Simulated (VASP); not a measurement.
# SnSe (I4/mmm) in VASP: a series of runs, part 2 of 2

VASP 6.6.1. Earlier steps stand in the parts before.

## Step 3: Electric field gradients, PBEsol (zz strain of -2 %)

INCAR

```
SYSTEM = SnSe
PREC     = Accurate       ! precision mode
ENCUT    = 400            ! plane-wave cutoff, eV
EDIFF    = 1E-8           ! SCF threshold, eV
ISMEAR   = -1             ! smearing method
SIGMA    = 0.01           ! smearing width, eV
LREAL    = .False.        ! projectors in reciprocal space
LASPH    = .True.         ! aspherical terms in the spheres
NELM     = 120            ! most SCF steps
ALGO     = Normal         ! electronic algorithm
ISIF     = 2              ! what is computed and relaxed
LWAVE    = .False.        ! write WAVECAR
LCHARG   = .False.        ! write CHGCAR
GGA      = PS             ! functional
LEFG     = .True.       
NBANDS   = 17             ! bands
GGA_COMPAT= .False.
```

KPOINTS

```
regular mesh
0
Gamma
  7 7 7
  0 0 0
```

POSCAR

```
SnSe
1.0
    0.0000000000      3.0100000000      2.9498000000
    3.0100000000      0.0000000000      2.9498000000
    3.0100000000      3.0100000000      0.0000000000
Sn Se
1 1
Direct
    0.0000000000      0.0000000000      0.0000000000
    0.5000000000      0.5000000000      0.5000000000
```

Potentials or basis: VASP PAW PBE potentials, release 64 (Sn_d, Se).

Launch:

```console
> cat potpaw_PBE.64/Sn_d/POTCAR potpaw_PBE.64/Se/POTCAR > POTCAR
> mpirun -np 1 vasp_std > vasp.out
```

OUTCAR:

```text
SYSTEM = SnSe
   PREC = Accurate
   ENCUT = 400
   EDIFF = 1E-8
   ISMEAR = -1
   LREAL = .False.
   LASPH = .True.
   NELM = 120
   ISIF = 2
   GGA = PS

 ion  position               nearest neighbor table
   1  0.000  0.000  0.000-   2 2.95   2 2.95   2 3.01   2 3.01   2 3.01   2 3.01
   2  0.500  0.500  0.500-   1 2.95   1 2.95   1 3.01   1 3.01   1 3.01   1 3.01

  LATTYP: Found a body centered tetragonal cell.
 ALAT       =     4.2567828227
 C/A-ratio  =     1.3859292911

  Lattice vectors:

 A1 = (   0.0000000000,  -3.0100000000,  -2.9498000000)
 A2 = (   0.0000000000,   3.0100000000,  -2.9498000000)
 A3 = (   3.0100000000,   0.0000000000,   2.9498000000)

Analysis of symmetry for initial positions (statically):
=====================================================================
 Subroutine PRICEL returns:
 Original cell was already a primitive cell.

 Routine SETGRP: Setting up the symmetry group for a
 body centered tetragonal supercell.

 Subroutine GETGRP returns: Found 16 space group operations
 (whereof 16 operations were pure point group operations)
 out of a pool of 16 trial point group operations.

The static configuration has the point symmetry D_4h.

Analysis of symmetry for dynamics (positions and initial velocities):
=====================================================================
 Subroutine PRICEL returns:
 Original cell was already a primitive cell.

 Routine SETGRP: Setting up the symmetry group for a
 body centered tetragonal supercell.

 Subroutine GETGRP returns: Found 16 space group operations
 (whereof 16 operations were pure point group operations)
 out of a pool of 16 trial point group operations.
[... 151 lines left out ...]
 cond. band min:       6.2762083178   @ k =  -0.2857   0.1429   0.0000
 fundamental gap:      0.6223883737
 Fermi energy:         5.9686973911

 k-point     1 :       0.0000    0.0000    0.0000
  band No.  band energies     occupation
      1     -15.8180      2.00000
      2     -15.8172      2.00000
      3     -15.8120      2.00000
      4     -15.8120      2.00000
      5     -15.8103      2.00000
      6      -8.3498      2.00000
[... 457 lines left out ...]
      4     -15.8015      2.00000
      5     -15.7958      2.00000
      6      -7.2045      2.00000
[... 9 lines left out ...]
     16      16.0585      0.00000
     17      17.1466      0.00000

 [... further k-points ...]
[... 5 lines left out ...]
  --------------------------------------------------------------------------------------
  -------------------------------------------------------------------------------------
  Total       -0.5672245     -0.5672245      0.3107966      0.0000000      0.0000000     -0.0000000
  in kB      -17.0023904    -17.0023904      9.3160375      0.0000000      0.0000000     -0.0000000
  external PRESSURE =      -8.2295811 kB  Pullay stress =       0.0000000 kB

 VOLUME and BASIS-vectors are now :
 -----------------------------------------------------------------------------
  energy-cutoff  :      400.00
  volume of cell :       53.45
      direct lattice vectors                 reciprocal lattice vectors
     0.000000000  3.010000000  2.949800000    -0.166112957  0.166112957  0.169503017
     3.010000000  0.000000000  2.949800000     0.166112957 -0.166112957  0.169503017
     3.010000000  3.010000000  0.000000000     0.166112957  0.166112957 -0.169503017

 POSITION                                       TOTAL-FORCE (eV/Angst)
 -----------------------------------------------------------------------------------
      0.00000      0.00000      0.00000         0.000000      0.000000     -0.000000
      3.01000      3.01000      2.94980         0.000000      0.000000      0.000000
 -----------------------------------------------------------------------------------
    total drift:                               -0.000000      0.000000      0.000000

  FREE ENERGIE OF THE ION-ELECTRON SYSTEM (eV)
  ---------------------------------------------------
  free  energy   TOTEN  =        -8.9767564822 eV

  energy  without entropy=       -8.9767564822  energy(sigma->0) =       -8.97675648

 Electric field gradients (V/A^2)
---------------------------------------------------------------------
 ion       V_xx      V_yy      V_zz      V_xy      V_xz      V_yz
---------------------------------------------------------------------
   1      14.000    14.000   -28.000     0.001     0.003     0.003
   2       2.138     2.138    -4.275    -0.000    -0.000    -0.000
---------------------------------------------------------------------

 Electric field gradients after diagonalization (V/A^2)
 (convention: |V_zz| > |V_xx| > |V_yy|)
----------------------------------------------------------------------
 ion       V_xx      V_yy      V_zz     asymmetry (V_yy - V_xx)/ V_zz
----------------------------------------------------------------------
   1      14.001    13.999   -28.000       0.000
   2       2.138     2.138    -4.275       0.000
----------------------------------------------------------------------

           NMR quadrupolar parameters

 Cq : quadrupolar parameter    Cq=e*Q*V_zz/h
 eta: asymmetry parameters     (V_yy - V_xx)/ V_zz
 Q  : nuclear electric quadrupole moment in mb (millibarn)
----------------------------------------------------------------------
 ion       Cq(MHz)       eta       Q (mb)
----------------------------------------------------------------------
   1      -0.068       0.000       1.000
   2      -0.010       0.000       1.000
----------------------------------------------------------------------
```

OSZICAR:

```text
N       E                     dE             d eps       ncg     rms          rms(c)
DAV:   1     0.118508789333E+03    0.11851E+03   -0.85796E+03  1400   0.119E+03
DAV:   2     0.162012541108E+01   -0.11689E+03   -0.11320E+03  1465   0.301E+02
DAV:   3    -0.889254847968E+01   -0.10513E+02   -0.10453E+02  1705   0.854E+01
DAV:   4    -0.913330045727E+01   -0.24075E+00   -0.24060E+00  1635   0.140E+01
DAV:   5    -0.914033433051E+01   -0.70339E-02   -0.70335E-02  1884   0.229E+00    0.313E+00
DAV:   6    -0.898120014118E+01    0.15913E+00   -0.38152E-01  2061   0.404E+00    0.186E+00
DAV:   7    -0.897686833978E+01    0.43318E-02   -0.65413E-02  1659   0.126E+00    0.866E-01
DAV:   8    -0.897688423610E+01   -0.15896E-04   -0.65839E-03  1678   0.698E-01    0.845E-02
DAV:   9    -0.897673781567E+01    0.14642E-03   -0.11430E-03  1983   0.260E-01    0.418E-02
DAV:  10    -0.897675494606E+01   -0.17130E-04   -0.10678E-04  1633   0.680E-02    0.820E-03
DAV:  11    -0.897675651556E+01   -0.15695E-05   -0.70887E-06  1865   0.201E-02    0.217E-03
DAV:  12    -0.897675654104E+01   -0.25472E-07   -0.29027E-07  1779   0.703E-03    0.797E-04
DAV:  13    -0.897675651330E+01    0.27737E-07   -0.15177E-08  1473   0.112E-03    0.322E-04
DAV:  14    -0.897675647902E+01    0.34278E-07   -0.67102E-09  1172   0.800E-04    0.668E-05
DAV:  15    -0.897675648223E+01   -0.32105E-08   -0.88538E-10   899   0.272E-04
   1 F= -.89767565E+01 E0= -.89767565E+01  d E =-.164642E-14
```

It took 43 s on 1 thread of Intel Xeon 8259CL, shared host; peak memory 0.17 GiB.

Results:

* Free energy: -8.9768 eV
* Pressure: -0.8 GPa
* Band gap on the k mesh: 0.62 eV (least direct gap 0.64 eV)
* Largest electric field gradient by atom: Sn -28.0; Se -4.3 V/Å²

Stress tensor (GPa, compression positive):
```
-1.70  0.00  0.00
 0.00 -1.70  0.00
 0.00  0.00  0.93
```

Levels at points of the mesh, in eV from the valence-band top:
```csv
k point,band 8,band 9,band 10,band 11,band 12,band 13
"(0.00, 0.00, 0.00)",-2.36,-2.16,-2.16,4.21,4.21,4.71
```

Electric field gradients, principal values (V/Å²):
```
atom   least  middle  greatest (by size)
1 Sn  13.999  14.001             -28.000
2 Se   2.138   2.138              -4.275
```

Caveat: the cell differs from its parent crystal (zz strain of -2 %); semilocal functionals underestimate gaps, and a narrow one can read as zero; without QUAD_EFG the Cq values of the log hold for a quadrupole moment of 1 mb, not for the nuclei; the PAW data sets were made with another functional, which shifts forces and pressure a little; spin-orbit coupling is left out, which moves the levels of the heavy elements. A k mesh can miss the band edges.
